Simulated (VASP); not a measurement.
# O in VASP: single point with PBEsol

Aim: the single point of O with PBEsol.

Program: VASP 6.6.1. These are calculated values, not measurements. Logs are shortened: lines on timing, memory, paths and dates and some standing lists are left out, and cuts for length are marked.

### 1 The cell of the first run

The cell holds a slab with vacuum, 10 atoms: a = 3.070 Å, b = 3.070 Å, c = 27.907 Å, α = 90.00°, β = 90.00°, γ = 60.00°.

### 2 Single point, PBEsol

INCAR reads:

```
SYSTEM = O
PREC = Accurate ; ENCUT = 520
EDIFF = 1E-6 ; ISMEAR = 1
SIGMA = 0.1 ; LREAL = .FALSE.
LASPH = .TRUE. ; NELM = 120
ALGO = Normal ; ISIF = 2
LWAVE = .FALSE. ; LCHARG = .FALSE.
LDIPOL = .TRUE. ; IDIPOL = 3
DIPOL = 0.5 0.5 0.500 ; GGA = PS
NBANDS = 41 ; GGA_COMPAT = .FALSE.
NELMDL = -8
```

KPOINTS reads:

```
regular mesh
0
G
  5 5 1
  0 0 0
```

POSCAR reads:

```
O
1.0
    3.0700546194      0.0000000000      0.0000000000
    1.5350273097      2.6587452914      0.0000000000
    0.0000000000      0.0000000000     27.9067732251
O
10
Direct
    1.0000000000      0.0000000000      0.3540365181
    0.0000000000      0.0000000000      0.2866687573
    0.6666666667      0.6666666667      0.4438601993
    0.6666666667      0.6666666667      0.3764924384
    0.3333333333      0.3333333333      0.5336838804
    0.3333333333      0.3333333333      0.4663161196
    1.0000000000      0.0000000000      0.6235075616
    1.0000000000      0.0000000000      0.5561398007
    0.6666666667      0.6666666667      0.7133312427
    0.6666666667      0.6666666667      0.6459634819
```

Potentials or basis: VASP PAW PBE potentials, release 64 (O).

Run with:

```bash
> cat potpaw_PBE.64/O/POTCAR > POTCAR
> mpirun -np 1 vasp_std > vasp.out
```

OUTCAR:

```text
SYSTEM = O
   PREC = Accurate
   ENCUT = 520
   EDIFF = 1E-6
   ISMEAR = 1
   LREAL = .FALSE.
   LASPH = .TRUE.
   NELM = 120
   ISIF = 2
   GGA = PS
   NELMDL = -8

 ion  position               nearest neighbor table
   1  0.000  0.000  0.354-   2 1.88   4 1.88   4 1.88   4 1.88
   2  0.000  0.000  0.287-   1 1.88
   3  0.667  0.667  0.444-   6 1.88   6 1.88   6 1.88   4 1.88
   4  0.667  0.667  0.376-   1 1.88   1 1.88   1 1.88   3 1.88
   5  0.333  0.333  0.534-   6 1.88   8 1.88   8 1.88   8 1.88
   6  0.333  0.333  0.466-   5 1.88   3 1.88   3 1.88   3 1.88
   7  0.000  0.000  0.624-  10 1.88  10 1.88  10 1.88   8 1.88
   8  0.000  0.000  0.556-   5 1.88   5 1.88   5 1.88   7 1.88
   9  0.667  0.667  0.713-  10 1.88
  10  0.667  0.667  0.646-   9 1.88   7 1.88   7 1.88   7 1.88

  LATTYP: Found a hexagonal cell.
 ALAT       =     3.0700546194
 C/A-ratio  =     9.0899924219

  Lattice vectors:

 A1 = (  -1.5350273097,  -2.6587452914,   0.0000000000)
 A2 = (   3.0700546194,   0.0000000000,   0.0000000000)
 A3 = (   0.0000000000,   0.0000000000,  27.9067732251)

Analysis of symmetry for initial positions (statically):
=====================================================================
 Subroutine PRICEL returns:
 Original cell was already a primitive cell.

 Routine SETGRP: Setting up the symmetry group for a
 hexagonal supercell.

 Subroutine GETGRP returns: Found 12 space group operations
 (whereof  6 operations were pure point group operations)
 out of a pool of 24 trial point group operations.

The static configuration has the point symmetry C_3v.
 The point group associated with its full space group is D_3d.

Analysis of symmetry for dynamics (positions and initial velocities):
=====================================================================
 Subroutine PRICEL returns:
 Original cell was already a primitive cell.

 Routine SETGRP: Setting up the symmetry group for a
 hexagonal supercell.

 Subroutine GETGRP returns: Found 12 space group operations
 (whereof  6 operations were pure point group operations)
 out of a pool of 24 trial point group operations.

[... 103 lines left out ...]
   ISIF   =      2    stress and relaxation
   ISYM   =      2    0-nonsym 1-usesym 2-fastsym
   POTIM  = 0.5000    time-step for ionic-motion
   TEBEG  =    0.0;   TEEND  =   0.0 temperature during run
   PSTRESS=    0.0 pullay stress
   NELECT =      60.0000    total number of electrons
   NUPDOWN=      -1.0000    fix difference up-down
   EMIN   =  10.00;   EMAX   =-10.00  energy-range for DOS
   EFERMI =   0.00;   METHOD = LEGACY
   ISMEAR =     1;   SIGMA  =   0.10  broadening in eV -4-tet -1-fermi 0-gaus
   EFERMI_NEDOS =   21; number of points for ismear=-14 and -15
   IALGO  =     38    algorithm
   IMIX   =      4    mixing-type and parameters
     AMIX     =   0.40;   BMIX     =  1.00
     AMIX_MAG =   1.60;   BMIX_MAG =  1.00
  volume/ion in A,a.u.               =      22.78       153.72
  Fermi-wavevector in a.u.,A,eV,Ry     =   1.049416  1.983109 14.983747  1.101274
  Thomas-Fermi vector in A             =   2.184378
   LORBIT       =      0    0 simple, 1 ext, 2 COOP (PROOUT), +10 PAW based schemes
   GGA     = PS    functional components
   LHFCALC =     F    Hartree Fock is set to
   AEXX    =    0.0000 exact exchange contribution
   IVDW    =     0    specifies the selected vdW correction
   LEPSILON=     F    determine dielectric tensor
   LRPA    =     F    only Hartree local field effects (RPA)
 non-spin polarized calculation
 Methfessel and Paxton  Order N= 1 SIGMA  =   0.10
  energy-cutoff  :      520.00
  volume of cell :      227.79
 maximum number of plane-waves:      6156
   NGX = 11   NGY = 11   NGZ =103

 number of electron      60.0000006 magnetization

 dipolmoment           0.000000      0.000000     -0.000000 electrons x Angstroem

 Free energy of the ion-electron system (eV)
  ---------------------------------------------------
  ext. energy  EPLUGINS =         0.00000000
  ---------------------------------------------------
  free energy    TOTEN  =       -31.89632035 eV

  energy without entropy =      -31.89583205  energy(sigma->0) =      -31.89615759

 E-fermi :  -4.4026     XC(G=0):  -5.2464

 val. band max:       -4.4242752571   @ k =   0.4000  -0.0000   0.0000
 cond. band min:      -4.3895336568   @ k =   0.4000   0.2000   0.0000
 fundamental gap:      0.0347416003
 Fermi energy:        -4.4025858226

 k-point     1 :       0.0000    0.0000    0.0000
  band No.  band energies     occupation
      1     -26.0273      2.00000
      2     -25.6336      2.00000
      3     -25.1099      2.00000
      4     -24.6022      2.00000
      5     -20.9070      2.00000
      6     -20.7260      2.00000
[... 209 lines left out ...]
     40      -2.6959     -0.00000
     41       8.5742      0.00000

------------------------ aborting loop because EDIFF is reached ----------------------------------------

 vacuum level on the upper side and lower side of the slab       (xc-potential included)        -0.162        -0.162

  FORCE on cell =-STRESS in cart. coord.  units (eV):
  Direction    XX          YY          ZZ          XY          YZ          ZX
  --------------------------------------------------------------------------------------
  -------------------------------------------------------------------------------------
  Total        0.1270103      0.1270103    -18.0470517      0.0000000      0.0000000      0.0000000
  in kB        0.8933405      0.8933405   -126.9358765      0.0000000      0.0000000      0.0000000
  external PRESSURE =     -41.7163985 kB  Pullay stress =       0.0000000 kB

 VOLUME and BASIS-vectors are now :
 -----------------------------------------------------------------------------
  energy-cutoff  :      520.00
  volume of cell :      227.79
      direct lattice vectors                 reciprocal lattice vectors
     3.070054619  0.000000000  0.000000000     0.325727104 -0.188058631  0.000000000
     1.535027310  2.658745291  0.000000000     0.000000000  0.376117262  0.000000000
     0.000000000  0.000000000 27.906773225     0.000000000  0.000000000  0.035833595

 POSITION                                       TOTAL-FORCE (eV/Angst)
 -----------------------------------------------------------------------------------
      0.00000      0.00000      9.88002        -0.000000     -0.000000     -5.277464
      0.00000      0.00000      8.00000         0.000000     -0.000000      4.599051
      3.07005      1.77250     12.38671         0.000000      0.000000     -0.374772
      3.07005      1.77250     10.50669         0.000000     -0.000000      1.139619
      1.53503      0.88625     14.89340        -0.000000      0.000000      0.338375
      1.53503      0.88625     13.01338         0.000000     -0.000000     -0.338375
      0.00000      0.00000     17.40008        -0.000000      0.000000     -1.139619
      0.00000      0.00000     15.52007        -0.000000      0.000000      0.374772
      3.07005      1.77250     19.90677        -0.000000      0.000000     -4.599051
      3.07005      1.77250     18.02676         0.000000      0.000000      5.277464
 -----------------------------------------------------------------------------------
    total drift:                               -0.000000     -0.000000      0.000000

  FREE ENERGIE OF THE ION-ELECTRON SYSTEM (eV)
  ---------------------------------------------------
  free  energy   TOTEN  =       -31.8963203538 eV

  energy  without entropy=      -31.8958320499  energy(sigma->0) =      -31.89615759

 vacuum level on the upper side and lower side of the slab         3.651         3.651
```

OSZICAR:

```text
N       E                     dE             d eps       ncg     rms          rms(c)
DAV:   1     0.511195975192E+03    0.51120E+03   -0.29197E+04   410   0.128E+03
DAV:   2     0.215045973209E+02   -0.48969E+03   -0.46796E+03   596   0.291E+02
DAV:   3    -0.339887668482E+02   -0.55493E+02   -0.52150E+02   469   0.105E+02
[... 31 lines left out ...]
DAV:  35    -0.318963104030E+02   -0.80589E-05   -0.18077E-06   312   0.659E-03    0.153E-03
DAV:  36    -0.318963157622E+02   -0.53592E-05   -0.87392E-07   248   0.486E-03    0.472E-03
DAV:  37    -0.318963184156E+02   -0.26534E-05   -0.71825E-07   224   0.426E-03    0.990E-04
DAV:  38    -0.318963196601E+02   -0.12445E-05   -0.74638E-08   216   0.125E-03    0.786E-04
DAV:  39    -0.318963203538E+02   -0.69373E-06   -0.60769E-08   224   0.107E-03
   1 F= -.31896320E+02 E0= -.31896158E+02  d E =-.488304E-03
```

It took 2.4 min on 1 thread of Intel Xeon 8481C, shared host; peak memory 0.33 GiB.

Results:

```
Free energy            : -31.8963 eV
Largest force          : 5.277 eV/Å
Band gap on the k mesh : 0.03 eV (least direct gap 0.11 eV)
```

Forces on the atoms (eV/Å):
```
O    0.000  0.000 -5.277
O    0.000  0.000  4.599
O    0.000  0.000 -0.375
O    0.000  0.000  1.140
O    0.000  0.000  0.338
O    0.000  0.000 -0.338
O    0.000  0.000 -1.140
O    0.000  0.000  0.375
O    0.000  0.000 -4.599
O    0.000  0.000  5.277
```

Caveat: the k points lie up to 0.47 Å⁻¹ apart; the PAW data sets were made with another functional, which shifts forces and pressure a little.
